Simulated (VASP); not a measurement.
# CsV3Ag (Pm-3m) in VASP: notebook, part 2 of 2

VASP 6.6.1. Earlier steps stand in the parts before.

## Step 3: Relaxation of cell and atoms, PBE, collinear spin, ferromagnetic start

This run uses another cell than the first one, of 19.66 Å³/atom.

File INCAR:

```
ALGO = Normal
EDIFF = 1E-7
EDIFFG = -0.04
ENCUT = 600
GGA = PE
IBRION = 2
ISIF = 3
ISMEAR = 0
ISPIN = 2
LASPH = T
LCHARG = F
LMAXMIX = 4
LORBIT = 11
LREAL = F
LWAVE = F
MAGMOM = 0.2 2.04 2.04 2.04 0.11
NELM = 150
NSW = 90
PREC = Accurate
SIGMA = 0.1
```

File KPOINTS:

```
k-points
0
Gamma
  4 4 4
```

File POSCAR:

```
CsV3Ag
1.0
    4.6152079095      0.0000000000      0.0000000000
    0.0000000000      4.6152079095      0.0000000000
    0.0000000000      0.0000000000      4.6152079095
Cs V Ag
1 3 1
Direct
    0.0000000000      0.0000000000      0.0000000000
    0.0000000000      0.5000000000      0.5000000000
    0.5000000000      0.0000000000      0.5000000000
    0.5000000000      0.5000000000      0.0000000000
    0.5000000000      0.5000000000      0.5000000000
```

Potentials or basis: VASP PAW PBE potentials, release 64 (Cs_sv, V_sv, Ag).

Launch:

```sh
$ cat potpaw_PBE.64/Cs_sv/POTCAR potpaw_PBE.64/V_sv/POTCAR potpaw_PBE.64/Ag/POTCAR > POTCAR
$ mpirun -np 1 vasp_std > vasp.out
```

OUTCAR:

```text
EDIFF = 1E-7
   EDIFFG = -0.04
   ENCUT = 600
   GGA = PE
   IBRION = 2
   ISIF = 3
   ISMEAR = 0
   ISPIN = 2
   LASPH = T
   LORBIT = 11
   LREAL = F
   NELM = 150
   NSW = 90
   PREC = Accurate

 ion  position               nearest neighbor table
   1  0.000  0.000  0.000-
   2  0.000  0.500  0.500-   5 2.31   5 2.31
   3  0.500  0.000  0.500-   5 2.31   5 2.31
   4  0.500  0.500  0.000-   5 2.31   5 2.31
   5  0.500  0.500  0.500-   2 2.31   3 2.31   4 2.31   4 2.31   3 2.31   2 2.31

  LATTYP: Found a simple cubic cell.
 ALAT       =     4.6152079095

  Lattice vectors:

 A1 = (   4.6152079095,   0.0000000000,   0.0000000000)
[... 1141 lines left out ...]
  ext. energy  EPLUGINS =         0.00000000
  ---------------------------------------------------
  free energy    TOTEN  =       -22.36541132 eV

  energy without entropy =      -22.30957082  energy(sigma->0) =      -22.33749107

 E-fermi :   3.9325     XC(G=0):  -9.2366

 val. band max:        3.9306373150   @ k =   0.5000   0.0000   0.0000
 cond. band min:       3.9451671605   @ k =   0.2500   0.2500   0.0000
 fundamental gap:      0.0145298455
 Fermi energy:         3.9325095997

 spin component 1

 k-point     1 :       0.0000    0.0000    0.0000
  band No.  band energies     occupation
      1     -60.9644      1.00000
      2     -60.9622      1.00000
      3     -60.9622      1.00000
      4     -34.8674      1.00000
      5     -34.8674      1.00000
      6     -34.8674      1.00000
[... 844 lines left out ...]
  FREE ENERGIE OF THE ION-ELECTRON SYSTEM (eV)
  ---------------------------------------------------
  free  energy   TOTEN  =       -22.3654113219 eV

  energy  without entropy=      -22.3095708188  energy(sigma->0) =      -22.33749107

 reached required accuracy - stopping structural energy minimisation

 total charge

# of ion       s       p       d       tot
------------------------------------------
    1        1.854   4.642   0.084   6.581
    2        2.244   6.046   3.009  11.299
    3        2.244   6.046   3.009  11.299
    4        2.244   6.046   3.009  11.299
    5        0.621   0.448   9.015  10.083
--------------------------------------------------
tot          9.207  23.228  18.127  50.562

 magnetization (x)

# of ion       s       p       d       tot
------------------------------------------
    1        0.008   0.042   0.040   0.091
    2        0.030   0.021   2.707   2.758
    3        0.030   0.021   2.707   2.758
    4        0.030   0.021   2.707   2.758
    5       -0.026   0.045   0.085   0.104
--------------------------------------------------
tot          0.073   0.150   8.246   8.468
```

CONTCAR:

```text
CsV3Ag
   1.00000000000000
     5.2618398352422311    0.0000000000000000    0.0000000000000000
    -0.0000000000000000    5.2618398352422311    0.0000000000000000
    -0.0000000000000000   -0.0000000000000000    5.2618398352422311
  Cs              V               Ag
     1     3     1
Direct
     0.0000000000000000    0.0000000000000000    0.0000000000000000
     0.0000000000000000    0.5000000000000000    0.5000000000000000
     0.5000000000000000    0.0000000000000000    0.5000000000000000
     0.5000000000000000    0.5000000000000000    0.0000000000000000
     0.5000000000000000    0.5000000000000000    0.5000000000000000

  0.00000000E+00  0.00000000E+00  0.00000000E+00
  0.00000000E+00  0.00000000E+00  0.00000000E+00
  0.00000000E+00  0.00000000E+00  0.00000000E+00
  0.00000000E+00  0.00000000E+00  0.00000000E+00
  0.00000000E+00  0.00000000E+00  0.00000000E+00
```

Run time: 5.5 min. Hardware: 1 thread of Intel Xeon 6975P-C (Granite Rapids), shared host; peak memory 0.33 GiB.

Results:

```
Free energy                                           : -22.3654 eV
Relaxed volume                                        : 29.14 Å³/atom
Relaxed cell                                          : a = 5.262 Å, b = 5.262 Å, c = 5.262 Å, α = 90.00°, β = 90.00°, γ = 90.00°
Space group after relaxing (to 0.1 Å)                 : Pm-3m (No. 221)
Energy gained by relaxing                             : 588.8 meV/atom
Ionic steps                                           : 4
Pressure after relaxing                               : -0.1 GPa
Net moment                                            : 10.48 μB per cell
Site moments                                          : Cs +0.09; V +2.76; Ag +0.10 μB
Valence electrons inside the program's atomic spheres : Cs 6.58; V 11.30; Ag 10.08
```

Step by step:
```tsv
step	energy change (eV)	largest force (eV/Å)	pressure (GPa)	volume (Å³)
1	0.0000	0.0000	27.96	98.30
2	-2.8726	0.0000	-2.06	155.65
3	-2.9405	0.0000	0.55	143.30
4	-2.9440	0.0000	-0.06	145.68
```

Final structure:
```
Cs V Ag
1.0
     5.26184    0.00000    0.00000
     0.00000    5.26184    0.00000
     0.00000    0.00000    5.26184
Cs V Ag
1 3 1
Direct
  0.00000 0.00000 0.00000
  0.00000 0.50000 0.50000
  0.50000 0.00000 0.50000
  0.50000 0.50000 0.00000
  0.50000 0.50000 0.50000
```

Levels at points of the mesh, in eV from the Fermi level:
Spin up:
| k point | band 31 | band 32 | band 33 | band 34 | band 35 | band 36 | band 37 | band 38 |
| --- | --- | --- | --- | --- | --- | --- | --- | --- |
| (0.00, 0.00, 0.00) | -0.17 | 0.33 | 0.36 | 0.36 | 0.46 | 0.46 | 0.46 | 0.71 |
| (0.50, 0.00, 0.00) | -0.43 | -0.31 | -0.30 | -0.21 | 0.00 | 0.00 | 0.37 | 0.46 |
| (0.50, 0.50, 0.00) | -0.52 | -0.52 | -0.24 | -0.20 | -0.17 | -0.17 | -0.02 | 0.07 |
| (0.50, 0.50, 0.50) | -0.54 | -0.54 | -0.31 | -0.31 | 0.35 | 0.35 | 0.35 | 1.04 |
Spin down:
| k point | band 21 | band 22 | band 23 | band 24 | band 25 | band 26 | band 27 | band 28 |
| --- | --- | --- | --- | --- | --- | --- | --- | --- |
| (0.00, 0.00, 0.00) | -5.15 | -4.69 | -0.11 | 0.17 | 0.17 | 1.21 | 1.21 | 1.21 |
| (0.50, 0.00, 0.00) | -5.07 | -3.65 | -1.79 | 0.29 | 0.29 | 0.81 | 1.01 | 1.42 |
| (0.50, 0.50, 0.00) | -5.04 | -3.26 | -0.95 | -0.95 | 0.20 | 0.76 | 1.52 | 1.56 |
| (0.50, 0.50, 0.50) | -5.00 | -2.41 | -1.48 | -1.48 | -1.48 | 1.18 | 1.66 | 1.66 |

Caveat: the volume moved by over 15 % at a fixed basis, so the end points are rough; the highest band is partly filled, so the run has too few bands; spin-orbit coupling is left out, which moves the levels of the heavy elements.
